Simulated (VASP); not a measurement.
Write the native input for VASP 6.6.1 that does the following.

- Task: relaxation of the atoms
- Functional: LDA
- Potentials or basis: VASP PAW LDA potentials, release 64 (Al)
- Cutoff: 450 eV
- k mesh: 7 × 7 × 4
- Occupations: fermi-dirac, width 0.1 eV
- Spin: no spin polarisation
- Dipole correction: no
- Further INCAR settings: ALGO = Normal; EDIFF = 1e-07; IBRION = 2; EDIFFG = -0.01; NSW = 50

The structure of Al lies in POSCAR:

```
Al
1.0
    2.8124550000      0.0000000000      0.0000000000
   -1.4062280000      2.4356580000      0.0000000000
    0.0000000000      0.0000000000      4.8668500000
Al
2
Direct
    0.6596007496      0.3238811224      0.7568109975
    0.3041249779      0.6555270982      0.2424707817
```

The input as run:

INCAR

```
ALGO = Normal ; EDIFF = 1E-7
EDIFFG = -0.01 ; ENCUT = 450
GGA_COMPAT = F ; IBRION = 2
ISIF = 2 ; ISMEAR = -1
LASPH = T ; LCHARG = F
LREAL = F ; LWAVE = F
NELM = 120 ; NELMIN = 4
NSW = 50 ; PREC = Accurate
SIGMA = 0.1
```

KPOINTS

```
k-points
0
Gamma
  7 7 4
```

Potentials or basis: VASP PAW LDA potentials, release 64 (Al).

Run with:

```bash
$ cat potpaw_LDA.64/Al/POTCAR > POTCAR
$ mpirun -np 1 vasp_std > vasp.out
```

Results of the run:

```yaml
Energy_gained_by_relaxing: 3.1 meV/atom
Ionic_steps: 9
Pressure_after_relaxing: -2.9 GPa
Band_gap_on_the_k_mesh: zero (bands 3 and 4 overlap by 6.27 eV)
```

Caveat: the k points lie up to 0.37 Å⁻¹ apart, too coarse for converged energies and pressures of a metal.

Run time: 56 s on 1 thread of Intel(R) Xeon(R) Processor (Emerald Rapids) (shared host), peak memory 0.13 GiB.
